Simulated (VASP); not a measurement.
Here is a VASP 6.6.1 calculation.

Contents of INCAR:

```
ALGO = All
EDIFF = 1E-6
ENCUT = 550
GGA = PE
GGA_COMPAT = False
ISEARCH = 1
ISIF = 2
ISMEAR = 0
KPAR = 4
LASPH = True
LCHARG = True
LREAL = False
LVHAR = True
LWAVE = False
NBANDS = 59
NELM = 300
PREC = Accurate
SIGMA = 0.1
```

Contents of KPOINTS:

```
k-points
0
Gamma
  4 4 4
```

POSCAR

```
Ti7W
1.0
   -3.1071838200      3.1071838200      3.1071838200
    3.1071838200     -3.1071838200      3.1071838200
    3.1071838200      3.1071838200     -3.1071838200
Ti W
7 1
Direct
    0.0000000000      0.5000000000      0.5000000000
    0.5000000000      0.5000000000      0.0000000000
    0.5000000000      0.0000000000      0.5000000000
    0.0000000000      0.0000000000      0.5000000000
    0.0000000000      0.5000000000      0.0000000000
    0.5000000000      0.0000000000      0.0000000000
    0.5000000000      0.5000000000      0.5000000000
    0.0000000000      0.0000000000      0.0000000000
```

Potentials or basis: VASP PAW PBE potentials, release 64 (Ti_sv, W_sv).

The run is started by

```bash
$ cat potpaw_PBE.64/Ti_sv/POTCAR potpaw_PBE.64/W_sv/POTCAR > POTCAR
$ mpirun -np 4 vasp_std > vasp.out
```

Q: Predict the pressure.

A: 17.7 GPa.

Q: Predict the band gap on the k mesh.

A: Zero (bands 49 and 50 overlap by 1.30 eV).

Caveat: the cell stands under pressure; spin-orbit coupling is left out, which moves the levels of the heavy elements.

The PBE single point behind this (8 atoms in its input) needed 45 s of wall time on 4 MPI ranks of AMD EPYC 9R14 (Zen 4). The host was shared, so the time is rough.
